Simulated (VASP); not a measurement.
# SiHC (Pm) in VASP: relaxation of cell and atoms with PBE

Aim: the relaxation of cell and atoms of SiHC with PBE.

Program: VASP 6.6.1. These are calculated values, not measurements. Logs are shortened: lines on timing, memory, paths and dates and some standing lists are left out, and cuts for length are marked.

**1. The cell of the first run**

It takes space group Pm (No. 6, monoclinic). The conventional cell has a = 5.302 Å, b = 3.102 Å, c = 5.327 Å, α = 90.00°, β = 96.76°, γ = 90.00°. Within 2.0 Å of Si (site symmetry m) lie 1 H at 1.51 Å and 3 C at 1.85 to 1.89 Å. Si (site symmetry m) has 3 C at 1.78 to 1.86 Å and 1 H at 2.45 Å within 2.5 Å. H (site symmetry m) has 1 C at 1.11 Å within 1.5 Å. H (site symmetry m) has 1 Si at 1.51 Å within 2.0 Å. C (site symmetry m) has 1 H at 1.11 Å within 1.5 Å. Within 2.4 Å of C (site symmetry m) lie 3 Si at 1.78 to 1.85 Å.

**2. Relaxation of cell and atoms, PBE**

INCAR

```
SYSTEM = SiHC
  ALGO = Normal
  EDIFF = 1E-7
  EDIFFG = -0.01
  ENCUT = 910
  GGA = PE
  GGA_COMPAT = .FALSE.
  IBRION = 2
  ISIF = 3
  ISMEAR = 0
  LASPH = .TRUE.
  LCHARG = .FALSE.
  LREAL = .FALSE.
  LWAVE = .FALSE.
  NELM = 120
  NELMIN = 4
  NSW = 100
  PREC = Accurate
  SIGMA = 0.02
```

KPOINTS

```
k-points
0
G
  6 10 6
  0 0 0
```

POSCAR

```
SiHC
1.0
    5.3022258768      0.0000000000      0.0000000000
    0.0000000000      3.1024694765      0.0000000000
   -0.6272360853      0.0000000000      5.2900948562
Si H C
2 2 2
Direct
    0.5563011606      0.0000000000      0.8925245100
    0.4715233882      0.5000000000      0.3848801737
    0.2145284685      0.5000000000      0.7375020296
    0.8356327230      0.0000000000      0.8650663339
    0.4212980687      0.5000000000      0.7246101728
    0.5007161910      0.0000000000      0.2287501133
```

Potentials or basis: VASP PAW PBE potentials, release 64 (Si, H_h, C_h).

Launch:

```console
cat potpaw_PBE.64/Si/POTCAR potpaw_PBE.64/H_h/POTCAR potpaw_PBE.64/C_h/POTCAR > POTCAR
mpirun -np 1 vasp_std > vasp.out
```

OUTCAR:

```text
SYSTEM = SiHC
   EDIFF = 1E-7
   EDIFFG = -0.01
   ENCUT = 910
   GGA = PE
   IBRION = 2
   ISIF = 3
   ISMEAR = 0
   LASPH = .TRUE.
   LREAL = .FALSE.
   NELM = 120
   NELMIN = 4
   NSW = 100
   PREC = Accurate

 ion  position               nearest neighbor table
   1  0.556  0.000  0.893-   4 1.51   6 1.85   5 1.89   5 1.89   2 3.10   2 3.10   2 3.12   2 3.12

   2  0.472  0.500  0.385-   6 1.78   6 1.78   5 1.86   1 3.10   1 3.10   1 3.12   1 3.12
   3  0.215  0.500  0.738-   5 1.11
   4  0.836  0.000  0.865-   1 1.51
   5  0.421  0.500  0.725-   3 1.11   2 1.86   1 1.89   1 1.89
   6  0.501  0.000  0.229-   2 1.78   2 1.78   1 1.85

  LATTYP: Found a simple monoclinic cell.
 ALAT       =     5.3022258768
 B/A-ratio  =     0.5851258601
 C/A-ratio  =     1.0047007184
 COS(beta)  =    -0.1177432713

  Lattice vectors:

 A1 = (   5.3022258768,   0.0000000000,   0.0000000000)
 A2 = (   0.0000000000,   3.1024694765,   0.0000000000)
 A3 = (  -0.6272360853,   0.0000000000,   5.2900948562)

Analysis of symmetry for initial positions (statically):
=====================================================================
 Subroutine PRICEL returns:
 Original cell was already a primitive cell.

 Routine SETGRP: Setting up the symmetry group for a
 simple monoclinic supercell.

 Subroutine GETGRP returns: Found  2 space group operations
 (whereof  2 operations were pure point group operations)
 out of a pool of  4 trial point group operations.

The static configuration has the point symmetry C_1h.

Analysis of symmetry for dynamics (positions and initial velocities):
=====================================================================
 Subroutine PRICEL returns:
 Original cell was already a primitive cell.

 Routine SETGRP: Setting up the symmetry group for a
 simple monoclinic supercell.

 Subroutine GETGRP returns: Found  2 space group operations
 (whereof  2 operations were pure point group operations)
 out of a pool of  4 trial point group operations.

The dynamic configuration has the point symmetry C_1h.

 Subroutine INISYM returns: Found  2 space group operations
 (whereof  2 operations are pure point group operations),
 and found     1 'primitive' translations

----------------------------------------------------------------------------------------

                                     Primitive cell

  volume of cell :      87.0220

  direct lattice vectors                    reciprocal lattice vectors
     5.302225877  0.000000000  0.000000000     0.188600038  0.000000000  0.022361933
     0.000000000  3.102469477  0.000000000     0.000000000  0.322323880  0.000000000
    -0.627236085  0.000000000  5.290094856     0.000000000  0.000000000  0.189032527

  length of vectors
     5.302225877  3.102469477  5.327150148     0.189921116  0.322323880  0.189032527

  position of ions in fractional coordinates (direct lattice)
     0.556301161  0.000000000  0.892524510
     0.471523388  0.500000000  0.384880174
     0.214528468  0.500000000  0.737502030
     0.835632723  0.000000000  0.865066334
     0.421298069  0.500000000  0.724610173
     0.500716191  0.000000000  0.228750113

  ion indices of the primitive-cell ions
   primitive index   ion index
                 1           1
                 2           2
                 3           3
                 4           4
                 5           5
                 6           6

----------------------------------------------------------------------------------------

 KPOINTS: k-points

Automatic generation of k-mesh.
 Grid dimensions read from file:
 generate k-points for:    6   10    6

 Generating k-lattice:

  Cartesian coordinates                     Fractional coordinates (reciprocal lattice)
     0.031433340  0.000000000  0.003726989     0.166666667  0.000000000  0.000000000
     0.000000000  0.032232388  0.000000000     0.000000000  0.100000000  0.000000000
     0.000000000  0.000000000  0.031505421     0.000000000  0.000000000  0.166666667

  Length of vectors
     0.031653519  0.032232388  0.031505421

  Shift w.r.t. Gamma in fractional coordinates (k-lattice)
     0.000000000  0.000000000  0.000000000

 Subroutine IBZKPT returns following result:
 ===========================================

 Found    120 irreducible k-points:

 Following reciprocal coordinates:
            Coordinates               Weight
  0.000000  0.000000  0.000000      1.000000
  0.166667  0.000000  0.000000      2.000000
  0.333333  0.000000 -0.000000      2.000000
  0.500000  0.000000 -0.000000      1.000000
  0.000000  0.100000  0.000000      2.000000
  0.166667  0.100000  0.000000      4.000000
[... 16 lines left out ...]
  0.333333  0.500000 -0.000000      2.000000
  0.500000  0.500000 -0.000000      1.000000
 [... further k-points ...]
   k-points           NKPTS =    120   k-points in BZ     NKDIM =    120   number of bands    NBANDS=     13
   number of dos      NEDOS =    301   number of ions     NIONS =      6
   total plane-waves  NPLWV =  93312
   dimension x,y,z NGX =    54 NGY =   32 NGZ =   54
   dimension x,y,z NGXF=   108 NGYF=   64 NGZF=  108
   ions per type =               2   2   2
   NGX,Y,Z   is equivalent  to a cutoff of  16.93, 17.15, 16.85 a.u.
   NGXF,Y,Z  is equivalent  to a cutoff of  33.86, 34.29, 33.70 a.u.
 SYSTEM =  SiHC
   PREC   = accura    normal or accurate (medium, high low for compatibility)
   ISTART =      0    job   : 0-new  1-cont  2-samecut
   ICHARG =      2    charge: 1-file 2-atom 10-const
   ISPIN  =      1    spin polarized calculation?
   LNONCOLLINEAR =      F non collinear calculations
   LSORBIT =      F    spin-orbit coupling
   LASPH  =      T    aspherical Exc in radial PAW
   ENCUT  =  910.0 eV  66.88 Ry    8.18 a.u.  13.04  7.63 13.10*2*pi/ulx,y,z
   NELM   =    120;   NELMIN=  4; NELMDL= -5     # of ELM steps
   EDIFF  = 0.1E-06   stopping-criterion for ELM
   LREAL  =      F    real-space projection
   EDIFFG = -.1E-01   stopping-criterion for IOM
   NSW    =    100    number of steps for IOM
   IBRION =      2    ionic relax: 0-MD 1-quasi-New 2-CG
   NFREE  =      1    steps in history (QN), initial steepest desc. (CG)
   ISIF   =      3    stress and relaxation
   ISYM   =      2    0-nonsym 1-usesym 2-fastsym
   POTIM  = 0.5000    time-step for ionic-motion
   TEBEG  =    0.0;   TEEND  =   0.0 temperature during run
   PSTRESS=    0.0 pullay stress
   NELECT =      18.0000    total number of electrons
   NUPDOWN=      -1.0000    fix difference up-down
   EMIN   =  10.00;   EMAX   =-10.00  energy-range for DOS
   EFERMI =   0.00;   METHOD = LEGACY
   ISMEAR =     0;   SIGMA  =   0.02  broadening in eV -4-tet -1-fermi 0-gaus
   EFERMI_NEDOS =   21; number of points for ismear=-14 and -15
   IALGO  =     38    algorithm
   IMIX   =      4    mixing-type and parameters
     AMIX     =   0.40;   BMIX     =  1.00
     AMIX_MAG =   1.60;   BMIX_MAG =  1.00
  volume/ion in A,a.u.               =      14.50        97.88
  Fermi-wavevector in a.u.,A,eV,Ry     =   0.968180  1.829594 12.753717  0.937372
  Thomas-Fermi vector in A             =   2.098127
   LORBIT       =      0    0 simple, 1 ext, 2 COOP (PROOUT), +10 PAW based schemes
   GGA     = PE    functional components
   LHFCALC =     F    Hartree Fock is set to
   AEXX    =    0.0000 exact exchange contribution
   IVDW    =     0    specifies the selected vdW correction
   LEPSILON=     F    determine dielectric tensor
   LRPA    =     F    only Hartree local field effects (RPA)
 conjugate gradient relaxation of ions
 non-spin polarized calculation
 Gauss-broadening in eV      SIGMA  =   0.02
  energy-cutoff  :      910.00
  volume of cell :       87.02
 maximum number of plane-waves:      5454
 NGX is ok and might be reduce to    54
   NGX = 27   NGY = 15   NGZ = 27

--------------------------------------- Ionic step        1  -------------------------------------------

 number of electron      18.0000000 magnetization

 Free energy of the ion-electron system (eV)
  ---------------------------------------------------
  ext. energy  EPLUGINS =         0.00000000
  ---------------------------------------------------
  free energy    TOTEN  =       -35.76681042 eV

  energy without entropy =      -35.76681042  energy(sigma->0) =      -35.76681042

------------------------ aborting loop because EDIFF is reached ----------------------------------------

  FORCE on cell =-STRESS in cart. coord.  units (eV):
  Direction    XX          YY          ZZ          XY          YZ          ZX
  --------------------------------------------------------------------------------------
  -------------------------------------------------------------------------------------
  Total       -0.0185812     -0.0974332     -0.0686826      0.0000000      0.0000000      0.0267845
  in kB       -0.3421019     -1.7938596     -1.2645270      0.0000000      0.0000000      0.4931343
  external PRESSURE =      -1.1334962 kB  Pullay stress =       0.0000000 kB
[... 185 lines left out ...]
  energy  without entropy=      -35.7668799607  energy(sigma->0) =      -35.76687996

--------------------------------------- Ionic step        6  -------------------------------------------

 number of electron      18.0000000 magnetization

 Free energy of the ion-electron system (eV)
  ---------------------------------------------------
  ext. energy  EPLUGINS =         0.00000000
  ---------------------------------------------------
  free energy    TOTEN  =       -35.76689073 eV

  energy without entropy =      -35.76689073  energy(sigma->0) =      -35.76689073

 E-fermi :   2.1042     XC(G=0):  -7.8766

 val. band max:        2.0085084393   @ k =   0.5000   0.5000  -0.0000
 cond. band min:       3.6059545387   @ k =   0.5000   0.5000   0.5000
 fundamental gap:      1.5974460994
 Fermi energy:         2.1042459013

 k-point     1 :       0.0000    0.0000    0.0000
  band No.  band energies     occupation
      1     -12.0523      2.00000
      2      -9.2273      2.00000
      3      -6.0180      2.00000
      4      -4.4936      2.00000
      5      -1.4666      2.00000
      6      -0.7331      2.00000
      7      -0.0719      2.00000
      8       0.6987      2.00000
      9       0.9436      2.00000
     10       5.1344      0.00000
     11       5.2157      0.00000
     12       6.8354      0.00000
     13       8.4828      0.00000
[... 353 lines left out ...]
 k-point    24 :       0.5000    0.5000   -0.0000
  band No.  band energies     occupation
      1      -9.9093      2.00000
      2      -8.8966      2.00000
      3      -5.1649      2.00000
      4      -4.8684      2.00000
      5      -2.8758      2.00000
      6      -2.5835      2.00000
      7      -2.5211      2.00000
      8      -1.3858      2.00000
      9       2.0085      2.00000
     10       4.0429      0.00000
     11       6.9304      0.00000
     12       8.2619      0.00000
     13       8.2851      0.00000

 [... further k-points ...]

------------------------ aborting loop because EDIFF is reached ----------------------------------------

  FORCE on cell =-STRESS in cart. coord.  units (eV):
  Direction    XX          YY          ZZ          XY          YZ          ZX
  --------------------------------------------------------------------------------------
  -------------------------------------------------------------------------------------
  Total        0.0099580      0.0030883      0.0187678      0.0000000      0.0000000      0.0102432
  in kB        0.1835071      0.0569111      0.3458541      0.0000000      0.0000000      0.1887623
  external PRESSURE =       0.1954241 kB  Pullay stress =       0.0000000 kB
[... 21 lines left out ...]
  FREE ENERGIE OF THE ION-ELECTRON SYSTEM (eV)
  ---------------------------------------------------
  free  energy   TOTEN  =       -35.7668907279 eV

  energy  without entropy=      -35.7668907279  energy(sigma->0) =      -35.76689073

 reached required accuracy - stopping structural energy minimisation
```

It took 15 min on 1 thread of Intel Xeon Platinum 8488C (Sapphire Rapids), shared host; peak memory 0.53 GiB.

What came out:

* Free energy: -35.7669 eV
* Relaxed volume: 14.49 Å³/atom
* Relaxed cell: a = 5.302 Å, b = 3.101 Å, c = 5.325 Å, α = 90.00°, β = 96.72°, γ = 90.00°
* Space group after relaxing (to 0.1 Å): Pm (No. 6)
* Energy gained by relaxing: 0.0 meV/atom
* Ionic steps: 6
* Pressure after relaxing: 0.0 GPa
* Largest force after relaxing: 0.006 eV/Å
* Band gap on the k mesh: 1.60 eV (least direct gap 1.92 eV)

Forces on the atoms (eV/Å):
```
Si  -0.003  0.000 -0.002
Si   0.004  0.000 -0.005
H   -0.005  0.000  0.002
H    0.000  0.000 -0.002
C    0.004  0.000  0.002
C    0.000  0.000  0.005
```

Final structure:
```
CELL_PARAMETERS angstrom
5.30162 0.00000 0.00211
0.00000 3.10081 0.00000
-0.62506 0.00000 5.28843
ATOMIC_POSITIONS crystal
Si 0.55620 0.00000 0.89240
Si 0.47187 0.50000 0.38497
H 0.21448 0.50000 0.73761
H 0.83550 0.00000 0.86512
C 0.42125 0.50000 0.72456
C 0.50070 0.00000 0.22867
```

A k mesh can miss the band edges.
